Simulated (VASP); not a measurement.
Set up this calculation in VASP 6.6.1, as the native input.

```yaml
Task: relaxation of cell and atoms
Functional: PBEsol
Potentials_or_basis: VASP PAW PBE potentials, release 64 (Zn, O)
Cutoff: 600 eV
k_mesh: 6 × 6 × 2
Occupations: fermi-dirac, width 0.05 eV
Spin: no spin polarisation
Dipole_correction: no
Further_INCAR_settings: ALGO = Normal; EDIFF = 1e-07; IBRION = 2; EDIFFG = -0.01; NSW = 100; ISIF = 3
```

The structure of ZnO lies in POSCAR:

```
ZnO
1.0
    3.1842011994     -0.0255384170      0.0032841740
   -1.6142175176      2.7781407088      0.0057046670
    0.0106705817      0.0275630205     10.4739310553
Zn O
4 4
Direct
    0.0166568184      0.0143466181      0.0027388258
    0.3412496526      0.6666833206      0.2461352503
    0.0058099724      0.0064940139      0.5103544268
    0.6391498262      0.3192413005      0.7510489542
   -0.0376644609     -0.0350835051      0.1847130383
    0.3491371177      0.6827278718      0.4459175431
   -0.0286804636      0.0172310185      0.6837641232
    0.6777287942      0.3177410169      0.9395230936
```

These files were run (other wordings do the same):

INCAR

```
SYSTEM = ZnO
PREC = Accurate
ENCUT = 600
EDIFF = 1E-7
ISMEAR = -1
SIGMA = 0.05
LREAL = .FALSE.
LASPH = .TRUE.
NELM = 60
ALGO = Normal
ISIF = 3
LWAVE = .FALSE.
LCHARG = .FALSE.
GGA = PS
IBRION = 2
NSW = 100
EDIFFG = -0.01
```

KPOINTS

```
regular mesh
0
G
  6 6 2
  0 0 0
```

Potentials or basis: VASP PAW PBE potentials, release 64 (Zn, O).

Launch:

```console
$ cat potpaw_PBE.64/Zn/POTCAR potpaw_PBE.64/O/POTCAR > POTCAR
$ mpirun -np 1 vasp_std > vasp.out
```

Results of the run:

```yaml
Relaxed_volume: 11.84 Å³/atom
Relaxed_cell: a = 3.230 Å, b = 3.228 Å, c = 10.488 Å, α = 90.00°, β = 90.00°, γ = 120.00°
Space_group_after_relaxing_to_0.05_Å: P6_3mc (No. 186)
Energy_gained_by_relaxing: 59.0 meV/atom
Ionic_steps: 22
Pressure_after_relaxing: 0.0 GPa
Largest_force_after_relaxing: 0.008 eV/Å
Band_gap_on_the_k_mesh: 0.63 eV, direct
```

Caveat: the PAW data sets were made with another functional, which shifts forces and pressure a little.

Run time: 24 min on 1 thread of Intel(R) Xeon(R) 6975P-C (Granite Rapids), with other jobs on the host, peak memory 0.34 GiB.
